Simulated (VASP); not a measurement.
# BiPb4 (Pb (111), 5 layers) in VASP: single point with PBE

Aim: the single point of BiPb4 (Pb (111), 5 layers) with PBE.

Program: VASP 6.6.1. These are calculated values, not measurements. Logs are shortened: lines on timing, memory, paths and dates and some standing lists are left out, and cuts for length are marked.

## (1) The cell of the first run

The cell holds a slab with vacuum, 5 atoms: a = 3.563 Å, b = 3.563 Å, c = 27.637 Å, α = 90.00°, β = 90.00°, γ = 120.00°.

## (2) Single point, PBE

INCAR

```
SYSTEM = BiPb4
ALGO     = Normal         ! electronic algorithm
DIPOL    = 0.5 0.5 0.500
EDIFF    = 1E-6           ! SCF threshold, eV
ENCUT    = 520            ! plane-wave cutoff, eV
GGA      = PE             ! functional
IDIPOL   = 3            
ISIF     = 2              ! what is computed and relaxed
ISMEAR   = -1             ! smearing method
LASPH    = .TRUE.         ! aspherical terms in the spheres
LCHARG   = .TRUE.         ! write CHGCAR
LDIPOL   = .TRUE.       
LELF     = .TRUE.         ! ELF
LREAL    = .FALSE.        ! projectors in reciprocal space
LVACPOTAV= .TRUE.       
LVHAR    = .TRUE.       
LWAVE    = .FALSE.        ! write WAVECAR
NBANDS   = 44             ! bands
NELM     = 100            ! most SCF steps
PREC     = Accurate       ! precision mode
SIGMA    = 0.08           ! smearing width, eV
```

KPOINTS

```
k-points
0
G
  12 12 1
  0 0 0
```

POSCAR

```
BiPb4
1.0
    3.5630884189      0.0000000000      0.0000000000
   -1.7815442094      3.0857250867      0.0000000000
    0.0000000000      0.0000000000     27.6370000000
Bi Pb
1 4
Direct
    0.8333333333      0.1666666667      0.2958165965
    0.1666666667      0.8333333333      0.3943969012
    0.5000000000      0.5000000000      0.5000000014
    0.8333333333      0.1666666667      0.6056030995
    0.1666666667      0.8333333333      0.7041834014
```

Potentials or basis: VASP PAW PBE potentials, release 64 (Bi_d, Pb_d).

Run with:

```bash
$ cat potpaw_PBE.64/Bi_d/POTCAR potpaw_PBE.64/Pb_d/POTCAR > POTCAR
$ mpirun -np 1 vasp_std > vasp.out
```

OUTCAR:

```text
SYSTEM = BiPb4
   EDIFF = 1E-6
   ENCUT = 520
   GGA = PE
   ISIF = 2
   ISMEAR = -1
   LASPH = .TRUE.
   LREAL = .FALSE.
   NELM = 100
   PREC = Accurate

 ion  position               nearest neighbor table
   1  0.833  0.167  0.296-   2 3.41   2 3.41   2 3.41
   2  0.167  0.833  0.394-   1 3.41   1 3.41   1 3.41   3 3.57   3 3.57   3 3.57
   3  0.500  0.500  0.500-   4 3.57   4 3.57   4 3.57   2 3.57   2 3.57   2 3.57
   4  0.833  0.167  0.606-   5 3.41   5 3.41   5 3.41   3 3.57   3 3.57   3 3.57
   5  0.167  0.833  0.704-   4 3.41   4 3.41   4 3.41

  LATTYP: Found a hexagonal cell.
 ALAT       =     3.5630884189
 C/A-ratio  =     7.7564732476

  Lattice vectors:

 A1 = (   3.5630884189,   0.0000000000,   0.0000000000)
 A2 = (  -1.7815442094,   3.0857250867,   0.0000000000)
 A3 = (   0.0000000000,   0.0000000000,  27.6370000000)

Analysis of symmetry for initial positions (statically):
=====================================================================
 Subroutine PRICEL returns:
 Original cell was already a primitive cell.

 Routine SETGRP: Setting up the symmetry group for a
 hexagonal supercell.

 Subroutine GETGRP returns: Found  6 space group operations
 (whereof  2 operations were pure point group operations)
 out of a pool of 24 trial point group operations.

The static configuration has the point symmetry C_1h.
 The point group associated with its full space group is C_3v.

Analysis of symmetry for dynamics (positions and initial velocities):
=====================================================================
 Subroutine PRICEL returns:
 Original cell was already a primitive cell.

 Routine SETGRP: Setting up the symmetry group for a
 hexagonal supercell.

 Subroutine GETGRP returns: Found  6 space group operations
 (whereof  2 operations were pure point group operations)
 out of a pool of 24 trial point group operations.

The dynamic configuration has the point symmetry C_1h.
 The point group associated with its full space group is C_3v.

 Subroutine INISYM returns: Found  6 space group operations
 (whereof  2 operations are pure point group operations),
 and found     1 'primitive' translations

----------------------------------------------------------------------------------------

                                     Primitive cell

  volume of cell :     303.8608

  direct lattice vectors                    reciprocal lattice vectors
     3.563088419  0.000000000  0.000000000     0.280655398  0.162036470  0.000000000
    -1.781544209  3.085725087  0.000000000     0.000000000  0.324072940  0.000000000
     0.000000000  0.000000000 27.637000000     0.000000000  0.000000000  0.036183377

  length of vectors
     3.563088419  3.563088419 27.637000000     0.324072940  0.324072940  0.036183377

  position of ions in fractional coordinates (direct lattice)
     0.833333333  0.166666667  0.295816597
     0.166666667  0.833333333  0.394396901
     0.500000000  0.500000000  0.500000001
     0.833333333  0.166666667  0.605603100
     0.166666667  0.833333333  0.704183401

  ion indices of the primitive-cell ions
   primitive index   ion index
                 1           1
                 2           2
                 3           3
                 4           4
                 5           5

----------------------------------------------------------------------------------------

 KPOINTS: k-points

Automatic generation of k-mesh.
 Grid dimensions read from file:
 generate k-points for:   12   12    1

 Generating k-lattice:

  Cartesian coordinates                     Fractional coordinates (reciprocal lattice)
     0.023387950  0.013503039  0.000000000     0.083333333 -0.000000000  0.000000000
     0.000000000  0.027006078  0.000000000     0.000000000  0.083333333  0.000000000
     0.000000000  0.000000000  0.036183377     0.000000000  0.000000000  1.000000000

  Length of vectors
     0.027006078  0.027006078  0.036183377

  Shift w.r.t. Gamma in fractional coordinates (k-lattice)
     0.000000000  0.000000000  0.000000000

 Subroutine IBZKPT returns following result:
 ===========================================

 Found     19 irreducible k-points:

 Following reciprocal coordinates:
            Coordinates               Weight
  0.000000  0.000000  0.000000      1.000000
  0.083333 -0.000000  0.000000      6.000000
  0.166667 -0.000000  0.000000      6.000000
  0.250000 -0.000000  0.000000      6.000000
  0.333333  0.000000  0.000000      6.000000
  0.416667 -0.000000  0.000000      6.000000
[... 11 lines left out ...]
  0.333333  0.250000  0.000000     12.000000
  0.333333  0.333333  0.000000      2.000000
   k-points           NKPTS =     19   k-points in BZ     NKDIM =     19   number of bands    NBANDS=     44
   number of dos      NEDOS =    301   number of ions     NIONS =      5
   total plane-waves  NPLWV = 164640
   dimension x,y,z NGX =    28 NGY =   28 NGZ =  210
   dimension x,y,z NGXF=    56 NGYF=   56 NGZF=  420
   ions per type =               1   4
   NGX,Y,Z   is equivalent  to a cutoff of  13.06, 13.06, 12.63 a.u.
   NGXF,Y,Z  is equivalent  to a cutoff of  26.13, 26.13, 25.26 a.u.
 SYSTEM =  BiPb4
   PREC   = accura    normal or accurate (medium, high low for compatibility)
   ISTART =      0    job   : 0-new  1-cont  2-samecut
   ICHARG =      2    charge: 1-file 2-atom 10-const
   ISPIN  =      1    spin polarized calculation?
   LNONCOLLINEAR =      F non collinear calculations
   LSORBIT =      F    spin-orbit coupling
   LASPH  =      T    aspherical Exc in radial PAW
   ENCUT  =  520.0 eV  38.22 Ry    6.18 a.u.   6.62  6.62 51.39*2*pi/ulx,y,z
   NELM   =    100;   NELMIN=  2; NELMDL= -5     # of ELM steps
   EDIFF  = 0.1E-05   stopping-criterion for ELM
   LREAL  =      F    real-space projection
   EDIFFG = 0.1E-04   stopping-criterion for IOM
   NSW    =      0    number of steps for IOM
   IBRION =     -1    ionic relax: 0-MD 1-quasi-New 2-CG
   NFREE  =      0    steps in history (QN), initial steepest desc. (CG)
   ISIF   =      2    stress and relaxation
   ISYM   =      2    0-nonsym 1-usesym 2-fastsym
   POTIM  = 0.5000    time-step for ionic-motion
   TEBEG  =    0.0;   TEEND  =   0.0 temperature during run
   PSTRESS=    0.0 pullay stress
   NELECT =      71.0000    total number of electrons
   NUPDOWN=      -1.0000    fix difference up-down
   EMIN   =  10.00;   EMAX   =-10.00  energy-range for DOS
   EFERMI =   0.00;   METHOD = LEGACY
   ISMEAR =    -1;   SIGMA  =   0.08  broadening in eV -4-tet -1-fermi 0-gaus
   EFERMI_NEDOS =   21; number of points for ismear=-14 and -15
   IALGO  =     38    algorithm
   IMIX   =      4    mixing-type and parameters
     AMIX     =   0.40;   BMIX     =  1.00
     AMIX_MAG =   1.60;   BMIX_MAG =  1.00
  volume/ion in A,a.u.               =      60.77       410.11
  Fermi-wavevector in a.u.,A,eV,Ry     =   1.008330  1.905467 13.833444  1.016729
  Thomas-Fermi vector in A             =   2.141190
   LORBIT       =      0    0 simple, 1 ext, 2 COOP (PROOUT), +10 PAW based schemes
   GGA     = PE    functional components
   LHFCALC =     F    Hartree Fock is set to
   AEXX    =    0.0000 exact exchange contribution
   IVDW    =     0    specifies the selected vdW correction
   LEPSILON=     F    determine dielectric tensor
   LRPA    =     F    only Hartree local field effects (RPA)
 non-spin polarized calculation
  energy-cutoff  :      520.00
  volume of cell :      303.86
 maximum number of plane-waves:      8271
 NGX is ok and might be reduce to    28
   NGX = 13   NGY = 13   NGZ =103

 dipolmoment           0.000000      0.000000      0.000828 electrons x Angstroem

 number of electron      71.0000008 magnetization

 dipolmoment           0.000000      0.000000     -0.018848 electrons x Angstroem

 Free energy of the ion-electron system (eV)
  ---------------------------------------------------
  ext. energy  EPLUGINS =         0.00000000
  ---------------------------------------------------
  free energy    TOTEN  =       -17.65828353 eV

  energy without entropy =      -17.58329158  energy(sigma->0) =      -17.62078756

 E-fermi :   1.7731     XC(G=0):  -5.7279

 val. band max:        1.7421088933   @ k =   0.0833   0.0833   0.0000
 cond. band min:       1.8079555539   @ k =   0.2500   0.2500   0.0000
 fundamental gap:      0.0658466606
 Fermi energy:         1.7730724992

 k-point     1 :       0.0000    0.0000    0.0000
  band No.  band energies     occupation
      1     -21.1426      2.00000
      2     -21.1426      2.00000
      3     -21.1309      2.00000
      4     -21.0610      2.00000
      5     -21.0610      2.00000
      6     -15.3556      2.00000
[... 36 lines left out ...]
     43       7.5298      0.00000
     44       7.5298      0.00000

 k-point     2 :       0.0833   -0.0000    0.0000
  band No.  band energies     occupation
      1     -21.1441      2.00000
      2     -21.1348      2.00000
      3     -21.1257      2.00000
      4     -21.0647      2.00000
      5     -21.0619      2.00000
      6     -15.3541      2.00000
[... 36 lines left out ...]
     43       6.8399      0.00000
     44       7.2224      0.00000

 k-point     3 :       0.1667   -0.0000    0.0000
  band No.  band energies     occupation
      1     -21.1501      2.00000
      2     -21.1135      2.00000
      3     -21.1095      2.00000
      4     -21.0747      2.00000
      5     -21.0643      2.00000
      6     -15.3699      2.00000
[... 36 lines left out ...]
     43       6.1736      0.00000
     44       6.5564      0.00000

 k-point     4 :       0.2500   -0.0000    0.0000
  band No.  band energies     occupation
      1     -21.1590      2.00000
      2     -21.0887      2.00000
      3     -21.0865      2.00000
      4     -21.0842      2.00000
      5     -21.0675      2.00000
      6     -15.3944      2.00000
[... 647 lines left out ...]
     43       4.3982      0.00000
     44       5.0933      0.00000

 k-point    18 :       0.3333    0.2500    0.0000
  band No.  band energies     occupation
      1     -21.1148      2.00000
      2     -21.1054      2.00000
      3     -21.0903      2.00000
      4     -21.0689      2.00000
      5     -21.0456      2.00000
      6     -15.3594      2.00000
[... 36 lines left out ...]
     43       4.2087      0.00000
     44       4.8798      0.00000

 k-point    19 :       0.3333    0.3333    0.0000
  band No.  band energies     occupation
      1     -21.1005      2.00000
      2     -21.0987      2.00000
      3     -21.0838      2.00000
      4     -21.0832      2.00000
      5     -21.0556      2.00000
      6     -15.3509      2.00000
[... 36 lines left out ...]
     43       4.4106      0.00000
     44       4.7592      0.00000

------------------------ aborting loop because EDIFF is reached ----------------------------------------

  FORCE on cell =-STRESS in cart. coord.  units (eV):
  Direction    XX          YY          ZZ          XY          YZ          ZX
  --------------------------------------------------------------------------------------
  -------------------------------------------------------------------------------------
  Total       -0.2143552     -0.2143552      0.3287500     -0.0000000      0.0000000      0.0000000
  in kB       -1.1302377     -1.1302377      1.7334111     -0.0000000      0.0000000      0.0000000
  external PRESSURE =      -0.1756881 kB  Pullay stress =       0.0000000 kB

 VOLUME and BASIS-vectors are now :
 -----------------------------------------------------------------------------
  energy-cutoff  :      520.00
  volume of cell :      303.86
      direct lattice vectors                 reciprocal lattice vectors
     3.563088419  0.000000000  0.000000000     0.280655398  0.162036470  0.000000000
    -1.781544209  3.085725087  0.000000000     0.000000000  0.324072940  0.000000000
     0.000000000  0.000000000 27.637000000     0.000000000  0.000000000  0.036183377

 POSITION                                       TOTAL-FORCE (eV/Angst)
 -----------------------------------------------------------------------------------
      2.67232      0.51429      8.17548        -0.000000      0.000000      0.023068
     -0.89077      2.57144     10.89995        -0.000000     -0.000000     -0.106145
      0.89077      1.54286     13.81850        -0.000000      0.000000      0.043013
      2.67232      0.51429     16.73705         0.000000      0.000000      0.000493
     -0.89077      2.57144     19.46152        -0.000000      0.000000      0.039571
 -----------------------------------------------------------------------------------
    total drift:                               -0.000000      0.000000     -0.000274

  FREE ENERGIE OF THE ION-ELECTRON SYSTEM (eV)
  ---------------------------------------------------
  free  energy   TOTEN  =       -17.6582835340 eV

  energy  without entropy=      -17.5832915839  energy(sigma->0) =      -17.62078756

 vacuum level on the upper side and lower side of the slab         5.548         5.857
```

It took 5.5 min on 1 thread of Oxide Virtual Turin-like, shared host; peak memory 0.48 GiB.

What came out:

* Free energy: -17.6583 eV
* Largest force: 0.106 eV/Å

Forces in eV/Å, atoms in the order of the input:
```
Bi   0.000  0.000  0.023
Pb   0.000  0.000 -0.106
Pb   0.000  0.000  0.043
Pb   0.000  0.000  0.000
Pb   0.000  0.000  0.040
```

Caveat: spin-orbit coupling is left out, which moves the levels of the heavy elements.
